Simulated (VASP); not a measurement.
# TiN (Fm-3m) in VASP: further runs, part 2 of 2

VASP 6.6.1. Earlier steps stand in the parts before.

## (3) Single point, PBEsol

This run uses another cell than the first one, of 9.29 Å³/atom.

Input file INCAR:

```
SYSTEM = TiN
  PREC = Accurate
  ENCUT = 600
  EDIFF = 1E-6
  ISMEAR = -1
  SIGMA = 0.1
  LREAL = .False.
  LASPH = .True.
  NELM = 120
  ALGO = Normal
  ISIF = 2
  LWAVE = .False.
  LCHARG = .False.
  GGA = PS
  NBANDS = 16
  GGA_COMPAT = .False.
```

Input file KPOINTS:

```
regular mesh
0
Gamma
  14 14 14
  0 0 0
```

Input file POSCAR:

```
TiN
1.0
    2.1023587957      2.1023587957      0.0000000000
   -2.1023587957      2.1023587957      0.0000000000
    0.0000000000      2.1023587957      2.1023587957
Ti N
1 1
Direct
    0.0000000000      0.0000000000      0.0000000000
    0.5000000000      0.5000000000      0.0000000000
```

Potentials or basis: VASP PAW PBE potentials, release 64 (Ti_sv, N).

The run is started by

```console
> cat potpaw_PBE.64/Ti_sv/POTCAR potpaw_PBE.64/N/POTCAR > POTCAR
> mpirun -np 1 vasp_std > vasp.out
```

OUTCAR:

```text
SYSTEM = TiN
   PREC = Accurate
   ENCUT = 600
   EDIFF = 1E-6
   ISMEAR = -1
   LREAL = .False.
   LASPH = .True.
   NELM = 120
   ISIF = 2
   GGA = PS

 ion  position               nearest neighbor table
   1  0.000  0.000  0.000-   2 2.10   2 2.10   2 2.10   2 2.10   2 2.10   2 2.10
   2  0.500  0.500  0.000-   1 2.10   1 2.10   1 2.10   1 2.10   1 2.10   1 2.10

  LATTYP: Found a face centered cubic cell.
 ALAT       =     4.2047175914

  Lattice vectors:

 A1 = (   0.0000000000,   2.1023587957,   2.1023587957)
 A2 = (   2.1023587957,   0.0000000000,   2.1023587957)
 A3 = (   2.1023587957,   2.1023587957,   0.0000000000)

Analysis of symmetry for initial positions (statically):
=====================================================================
 Subroutine PRICEL returns:
 Original cell was already a primitive cell.

 Routine SETGRP: Setting up the symmetry group for a
 face centered cubic supercell.

 Subroutine GETGRP returns: Found 48 space group operations
 (whereof 48 operations were pure point group operations)
 out of a pool of 48 trial point group operations.

The static configuration has the point symmetry O_h .

Analysis of symmetry for dynamics (positions and initial velocities):
=====================================================================
 Subroutine PRICEL returns:
 Original cell was already a primitive cell.

 Routine SETGRP: Setting up the symmetry group for a
 face centered cubic supercell.

 Subroutine GETGRP returns: Found 48 space group operations
 (whereof 48 operations were pure point group operations)
 out of a pool of 48 trial point group operations.

The dynamic configuration has the point symmetry O_h .

 Subroutine INISYM returns: Found 48 space group operations
 (whereof 48 operations are pure point group operations),
 and found     1 'primitive' translations

----------------------------------------------------------------------------------------

                                     Primitive cell

  volume of cell :      18.5845

  direct lattice vectors                    reciprocal lattice vectors
     2.102358796  2.102358796  0.000000000     0.237828101  0.237828101 -0.237828101
    -2.102358796  2.102358796  0.000000000    -0.237828101  0.237828101 -0.237828101
     0.000000000  2.102358796  2.102358796     0.000000000  0.000000000  0.475656202

  length of vectors
     2.973184322  2.973184322  2.973184322     0.411930354  0.411930354  0.475656202

  position of ions in fractional coordinates (direct lattice)
     0.000000000  0.000000000  0.000000000
     0.500000000  0.500000000  0.000000000

  ion indices of the primitive-cell ions
   primitive index   ion index
                 1           1
                 2           2

----------------------------------------------------------------------------------------

 KPOINTS: regular mesh

Automatic generation of k-mesh.
 Grid dimensions read from file:
 generate k-points for:   14   14   14

 Generating k-lattice:

  Cartesian coordinates                     Fractional coordinates (reciprocal lattice)
     0.016987721  0.016987721 -0.016987721     0.071428571  0.000000000  0.000000000
    -0.016987721  0.016987721 -0.016987721     0.000000000  0.071428571  0.000000000
     0.000000000  0.000000000  0.033975443     0.000000000  0.000000000  0.071428571

  Length of vectors
     0.029423597  0.029423597  0.033975443

  Shift w.r.t. Gamma in fractional coordinates (k-lattice)
     0.000000000  0.000000000  0.000000000

 Subroutine IBZKPT returns following result:
 ===========================================

 Found    104 irreducible k-points:

 Following reciprocal coordinates:
            Coordinates               Weight
  0.000000  0.000000  0.000000      1.000000
  0.071429  0.000000  0.000000      8.000000
  0.142857  0.000000  0.000000      8.000000
  0.214286  0.000000  0.000000      8.000000
  0.285714  0.000000  0.000000      8.000000
  0.357143  0.000000  0.000000      8.000000
[... 16 lines left out ...]
  0.214286  0.142857  0.000000     24.000000
  0.285714  0.142857  0.000000     24.000000
 [... further k-points ...]
   k-points           NKPTS =    104   k-points in BZ     NKDIM =    104   number of bands    NBANDS=     16
   number of dos      NEDOS =    301   number of ions     NIONS =      2
   total plane-waves  NPLWV =  13824
   dimension x,y,z NGX =    24 NGY =   24 NGZ =   24
   dimension x,y,z NGXF=    48 NGYF=   48 NGZF=   48
   ions per type =               1   1
   NGX,Y,Z   is equivalent  to a cutoff of  13.42, 13.42, 13.42 a.u.
   NGXF,Y,Z  is equivalent  to a cutoff of  26.84, 26.84, 26.84 a.u.
 SYSTEM =  TiN
   PREC   = accura    normal or accurate (medium, high low for compatibility)
   ISTART =      0    job   : 0-new  1-cont  2-samecut
   ICHARG =      2    charge: 1-file 2-atom 10-const
   ISPIN  =      1    spin polarized calculation?
   LNONCOLLINEAR =      F non collinear calculations
   LSORBIT =      F    spin-orbit coupling
   LASPH  =      T    aspherical Exc in radial PAW
   ENCUT  =  600.0 eV  44.10 Ry    6.64 a.u.   5.94  5.94  5.94*2*pi/ulx,y,z
   NELM   =    120;   NELMIN=  2; NELMDL= -5     # of ELM steps
   EDIFF  = 0.1E-05   stopping-criterion for ELM
   LREAL  =      F    real-space projection
   EDIFFG = 0.1E-04   stopping-criterion for IOM
   NSW    =      0    number of steps for IOM
   IBRION =     -1    ionic relax: 0-MD 1-quasi-New 2-CG
   NFREE  =      0    steps in history (QN), initial steepest desc. (CG)
   ISIF   =      2    stress and relaxation
   ISYM   =      2    0-nonsym 1-usesym 2-fastsym
   POTIM  = 0.5000    time-step for ionic-motion
   TEBEG  =    0.0;   TEEND  =   0.0 temperature during run
   PSTRESS=    0.0 pullay stress
   NELECT =      17.0000    total number of electrons
   NUPDOWN=      -1.0000    fix difference up-down
   EMIN   =  10.00;   EMAX   =-10.00  energy-range for DOS
   EFERMI =   0.00;   METHOD = LEGACY
   ISMEAR =    -1;   SIGMA  =   0.10  broadening in eV -4-tet -1-fermi 0-gaus
   EFERMI_NEDOS =   21; number of points for ismear=-14 and -15
   IALGO  =     38    algorithm
   IMIX   =      4    mixing-type and parameters
     AMIX     =   0.40;   BMIX     =  1.00
     AMIX_MAG =   1.60;   BMIX_MAG =  1.00
  volume/ion in A,a.u.               =       9.29        62.71
  Fermi-wavevector in a.u.,A,eV,Ry     =   1.589184  3.003123 34.361611  2.525507
  Thomas-Fermi vector in A             =   2.688073
   LORBIT       =      0    0 simple, 1 ext, 2 COOP (PROOUT), +10 PAW based schemes
   GGA     = PS    functional components
   LHFCALC =     F    Hartree Fock is set to
   AEXX    =    0.0000 exact exchange contribution
   IVDW    =     0    specifies the selected vdW correction
   LEPSILON=     F    determine dielectric tensor
   LRPA    =     F    only Hartree local field effects (RPA)
 non-spin polarized calculation
  energy-cutoff  :      600.00
  volume of cell :       18.58
 maximum number of plane-waves:       636
   NGX = 11   NGY = 11   NGZ = 11

 number of electron      16.9999998 magnetization

 Free energy of the ion-electron system (eV)
  ---------------------------------------------------
  ext. energy  EPLUGINS =         0.00000000
  ---------------------------------------------------
  free energy    TOTEN  =       -20.79421613 eV

  energy without entropy =      -20.76578188  energy(sigma->0) =      -20.77999901

 E-fermi :  11.6667     XC(G=0): -13.3682

 val. band max:       11.6604204658   @ k =  -0.2857   0.0714   0.0000
 cond. band min:      11.6715546444   @ k =   0.0714   0.0714   0.0000
 fundamental gap:      0.0111341787
 Fermi energy:        11.6667251779

 k-point     1 :       0.0000    0.0000    0.0000
  band No.  band energies     occupation
      1     -45.8980      2.00000
      2     -21.9581      2.00000
      3     -21.9581      2.00000
      4     -21.9581      2.00000
      5      -5.5314      2.00000
      6       9.6186      2.00000
[... 8 lines left out ...]
     15      24.8042      0.00000
     16      31.7530      0.00000
[... 419 lines left out ...]
 k-point    24 :       0.2857    0.1429    0.0000
  band No.  band energies     occupation
      1     -45.8032      2.00000
      2     -22.4847      2.00000
      3     -22.1125      2.00000
      4     -22.0001      2.00000
      5      -3.6463      2.00000
      6       4.6931      2.00000
[... 8 lines left out ...]
     15      24.4567      0.00000
     16      26.8142      0.00000

 [... further k-points ...]

------------------------ aborting loop because EDIFF is reached ----------------------------------------

  FORCE on cell =-STRESS in cart. coord.  units (eV):
  Direction    XX          YY          ZZ          XY          YZ          ZX
  --------------------------------------------------------------------------------------
  -------------------------------------------------------------------------------------
  Total        0.0389885      0.0389885      0.0389885     -0.0000000      0.0000000      0.0000000
  in kB        3.3612154      3.3612154      3.3612154     -0.0000000      0.0000000      0.0000000
  external PRESSURE =       3.3612154 kB  Pullay stress =       0.0000000 kB

 VOLUME and BASIS-vectors are now :
 -----------------------------------------------------------------------------
  energy-cutoff  :      600.00
  volume of cell :       18.58
      direct lattice vectors                 reciprocal lattice vectors
     2.102358796  2.102358796  0.000000000     0.237828101  0.237828101 -0.237828101
    -2.102358796  2.102358796  0.000000000    -0.237828101  0.237828101 -0.237828101
     0.000000000  2.102358796  2.102358796     0.000000000  0.000000000  0.475656202

 POSITION                                       TOTAL-FORCE (eV/Angst)
 -----------------------------------------------------------------------------------
      0.00000      0.00000      0.00000         0.000000      0.000000      0.000000
      0.00000      2.10236      0.00000        -0.000000     -0.000000      0.000000
 -----------------------------------------------------------------------------------
    total drift:                                0.000000     -0.000000     -0.000000

  FREE ENERGIE OF THE ION-ELECTRON SYSTEM (eV)
  ---------------------------------------------------
  free  energy   TOTEN  =       -20.7942161278 eV

  energy  without entropy=      -20.7657818850  energy(sigma->0) =      -20.77999901
```

stdout:

```text
POSCAR found type information on POSCAR TiN
 POSCAR found :  2 types and       2 ions
 scaLAPACK will be used
 -----------------------------------------------------------------------------
|                                                                             |
|                                                                             |
|     You enforced a specific xc type in the INCAR file but a different       |
|     I HOPE YOU KNOW WHAT YOU ARE DOING!                                     |
|                                                                             |
 -----------------------------------------------------------------------------

 LDA part: xc-table for (Slater+PW92), standard interpolation
 POSCAR, INCAR and KPOINTS ok, starting setup
 FFT: planning ... GRIDC
 FFT: planning ... GRID_SOFT
 FFT: planning ... GRID
 WAVECAR not read
 entering main loop
```

Wall time 31 s (1 thread of Intel Xeon (Emerald Rapids), shared host); peak memory 0.17 GiB.

Results:

```
Free energy            : -20.7942 eV
Pressure               : 0.3 GPa
Band gap on the k mesh : zero (an odd number of electrons rules out a gap without spin polarisation)
```

Caveat: the PAW data sets were made with another functional, which shifts forces and pressure a little; an odd number of electrons without spin polarisation forces a metal; a magnetic or distorted state may lie lower.
